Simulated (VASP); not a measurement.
# Al (Pm-3m) in VASP: settings compared, part 2 of 2

VASP 6.6.1. Earlier steps stand in the parts before.

## (5) Single point, PBEsol (functional pbesol, volume scaled by 0.96)

The input, INCAR:

```
SYSTEM = Al
PREC = Accurate
ENCUT = 500
EDIFF = 1E-6
ISMEAR = -1
SIGMA = 0.05
LREAL = .FALSE.
LASPH = .TRUE.
NELM = 120
ALGO = Normal
ISIF = 2
LWAVE = .FALSE.
LCHARG = .FALSE.
GGA = PS
NBANDS = 8
GGA_COMPAT = .FALSE.
```

The input, KPOINTS:

```
Automatic mesh
0
G
  15 15 15
  0 0 0
```

The input, POSCAR:

```
Al
1.0
    2.6847885020      0.0000000000      0.0000000000
    0.0000000000      2.6847885020      0.0000000000
    0.0000000000      0.0000000000      2.6847885020
Al
1
Direct
    0.0000000000      0.0000000000      0.0000000000
```

Potentials or basis: VASP PAW PBE potentials, release 64 (Al).

Run with:

```sh
$ cat potpaw_PBE.64/Al/POTCAR > POTCAR
$ mpirun -np 1 vasp_std > vasp.out
```

OUTCAR:

```text
SYSTEM = Al
   PREC = Accurate
   ENCUT = 500
   EDIFF = 1E-6
   ISMEAR = -1
   LREAL = .FALSE.
   LASPH = .TRUE.
   NELM = 120
   ISIF = 2
   GGA = PS

 ion  position               nearest neighbor table
   1  0.000  0.000  0.000-

  LATTYP: Found a simple cubic cell.
 ALAT       =     2.6847885020

  Lattice vectors:

 A1 = (   2.6847885020,   0.0000000000,   0.0000000000)
 A2 = (   0.0000000000,   2.6847885020,   0.0000000000)
 A3 = (   0.0000000000,   0.0000000000,   2.6847885020)

Analysis of symmetry for initial positions (statically):
=====================================================================
 Subroutine PRICEL returns:
 Original cell was already a primitive cell.

 Routine SETGRP: Setting up the symmetry group for a
 simple cubic supercell.

 Subroutine GETGRP returns: Found 48 space group operations
 (whereof 48 operations were pure point group operations)
 out of a pool of 48 trial point group operations.

The static configuration has the point symmetry O_h .

Analysis of symmetry for dynamics (positions and initial velocities):
=====================================================================
 Subroutine PRICEL returns:
 Original cell was already a primitive cell.

 Routine SETGRP: Setting up the symmetry group for a
 simple cubic supercell.

 Subroutine GETGRP returns: Found 48 space group operations
 (whereof 48 operations were pure point group operations)
 out of a pool of 48 trial point group operations.

The dynamic configuration has the point symmetry O_h .

 Subroutine INISYM returns: Found 48 space group operations
 (whereof 48 operations are pure point group operations),
 and found     1 'primitive' translations

----------------------------------------------------------------------------------------
[... 109 lines left out ...]
   IMIX   =      4    mixing-type and parameters
     AMIX     =   0.40;   BMIX     =  1.00
     AMIX_MAG =   1.60;   BMIX_MAG =  1.00
  volume/ion in A,a.u.               =      19.35       130.60
  Fermi-wavevector in a.u.,A,eV,Ry     =   0.879438  1.661897 10.522895  0.773411
  Thomas-Fermi vector in A             =   1.999661
   LORBIT       =      0    0 simple, 1 ext, 2 COOP (PROOUT), +10 PAW based schemes
   GGA     = PS    functional components
   LHFCALC =     F    Hartree Fock is set to
   AEXX    =    0.0000 exact exchange contribution
   IVDW    =     0    specifies the selected vdW correction
   LEPSILON=     F    determine dielectric tensor
   LRPA    =     F    only Hartree local field effects (RPA)
 non-spin polarized calculation
  energy-cutoff  :      500.00
  volume of cell :       19.35
 maximum number of plane-waves:       501
 NGX is ok and might be reduce to    20
   NGX =  9   NGY =  9   NGZ =  9

 number of electron       3.0000000 magnetization

 Free energy of the ion-electron system (eV)
  ---------------------------------------------------
  ext. energy  EPLUGINS =         0.00000000
  ---------------------------------------------------
  free energy    TOTEN  =        -3.69158604 eV

  energy without entropy =       -3.68879016  energy(sigma->0) =       -3.69018810

 E-fermi :   5.9394     XC(G=0):  -9.6340

 val. band max:        5.8986333464   @ k =   0.4667   0.4667   0.2667
 cond. band min:       6.0101567029   @ k =   0.4000   0.2667   0.2667
 fundamental gap:      0.1115233566
 Fermi energy:         5.9394092013

 k-point     1 :       0.0000    0.0000    0.0000
  band No.  band energies     occupation
      1      -3.8213      2.00000
      2      14.0524      0.00000
      3      14.0524      0.00000
      4      15.3856      0.00000
      5      15.3856      0.00000
      6      15.3856      0.00000
      7      21.7938      0.00000
      8      30.4323      0.00000
[... 243 lines left out ...]
 k-point    24 :       0.3333    0.2000    0.0000
  band No.  band energies     occupation
      1      -0.7900      2.00000
      2       5.7210      1.97499
      3      10.8603      0.00000
      4      16.8568      0.00000
      5      17.9227      0.00000
      6      20.2551      0.00000
      7      23.7430      0.00000
      8      25.0814      0.00000

 [... further k-points ...]

------------------------ aborting loop because EDIFF is reached ----------------------------------------

  FORCE on cell =-STRESS in cart. coord.  units (eV):
  Direction    XX          YY          ZZ          XY          YZ          ZX
  --------------------------------------------------------------------------------------
  -------------------------------------------------------------------------------------
  Total        0.1503940      0.1503940      0.1503940      0.0000000      0.0000000     -0.0000000
  in kB       12.4511888     12.4511888     12.4511888      0.0000000      0.0000000     -0.0000000
  external PRESSURE =      12.4511888 kB  Pullay stress =       0.0000000 kB

 VOLUME and BASIS-vectors are now :
 -----------------------------------------------------------------------------
  energy-cutoff  :      500.00
  volume of cell :       19.35
      direct lattice vectors                 reciprocal lattice vectors
     2.684788502  0.000000000  0.000000000     0.372468818  0.000000000  0.000000000
     0.000000000  2.684788502  0.000000000     0.000000000  0.372468818  0.000000000
     0.000000000  0.000000000  2.684788502     0.000000000  0.000000000  0.372468818

 POSITION                                       TOTAL-FORCE (eV/Angst)
 -----------------------------------------------------------------------------------
      0.00000      0.00000      0.00000         0.000000      0.000000      0.000000
 -----------------------------------------------------------------------------------
    total drift:                               -0.000000      0.000000      0.000000

  FREE ENERGIE OF THE ION-ELECTRON SYSTEM (eV)
  ---------------------------------------------------
  free  energy   TOTEN  =        -3.6915860448 eV

  energy  without entropy=       -3.6887901594  energy(sigma->0) =       -3.69018810
```

Run time: 14 s. Hardware: 1 thread of Intel Xeon 8259CL, shared host; peak memory 0.12 GiB.

What came out:

```yaml
Free_energy: -3.6916 eV
Pressure: 1.2 GPa
```

Caveat: the PAW data sets were made with another functional, which shifts forces and pressure a little.

## (6) Single point, LDA

The input, INCAR:

```
SYSTEM = Al
ALGO = Normal
EDIFF = 1E-6
ENCUT = 500
GGA_COMPAT = .FALSE.
ISIF = 2
ISMEAR = -1
LASPH = .TRUE.
LCHARG = .TRUE.
LELF = .TRUE.
LREAL = .FALSE.
LVHAR = .TRUE.
LWAVE = .FALSE.
NBANDS = 8
NELM = 120
PREC = Accurate
SIGMA = 0.05
```

The input, KPOINTS:

```
k-points
0
G
  15 15 15
  0 0 0
```

The input, POSCAR:

```
Al
1.0
    2.7215709975      0.0000000000      0.0000000000
    0.0000000000      2.7215709975      0.0000000000
    0.0000000000      0.0000000000      2.7215709975
Al
1
Direct
    0.0000000000      0.0000000000      0.0000000000
```

Potentials or basis: VASP PAW LDA potentials, release 64 (Al).

Run with:

```sh
$ cat potpaw_LDA.64/Al/POTCAR > POTCAR
$ mpirun -np 1 vasp_std > vasp.out
```

Run time: 14 s. Hardware: 1 thread of Intel Xeon 8259CL, shared host; peak memory 0.12 GiB.

The run converged. Its results:

- Free energy: -3.8021 eV
- Pressure: -2.4 GPa

Levels at points of the mesh, in eV from the Fermi level:
```tsv
k point	band 1	band 2	band 3	band 4
(0.00, 0.00, 0.00)	-9.50	8.03	8.03	9.06
```

## (7) Summary

```tsv
task	level	potentials or basis	cell	cutoff (eV)	gap on the mesh (eV)	pressure (GPa)
single point	PBE	VASP PAW PBE potentials, release 64 (Al)	a = 2.722 Å, 1 atom	520	none	0.0
relaxation of cell and atoms	PBE	VASP PAW PBE potentials, release 64 (Al)	relaxed from a = 2.645 Å, 1 atom	600	none	0.0
single point	LDA	VASP PAW LDA potentials, release 64 (Al)	a = 2.685 Å, 1 atom	500	none	-0.1
single point	PBEsol	VASP PAW PBE potentials, release 64 (Al)	a = 2.685 Å, 1 atom	500	none	1.2
single point	LDA	VASP PAW LDA potentials, release 64 (Al)	a = 2.722 Å, 1 atom	500	none	-2.4
```

Alike in all rows: no spin polarisation; k mesh 15 × 15 × 15; smearing fermi-dirac 0.05 eV.

Caveats: the PAW data sets were made with another functional, which shifts forces and pressure a little (some runs).

Total energies depend on the potentials used, so only differences within one code and one set of settings carry meaning.
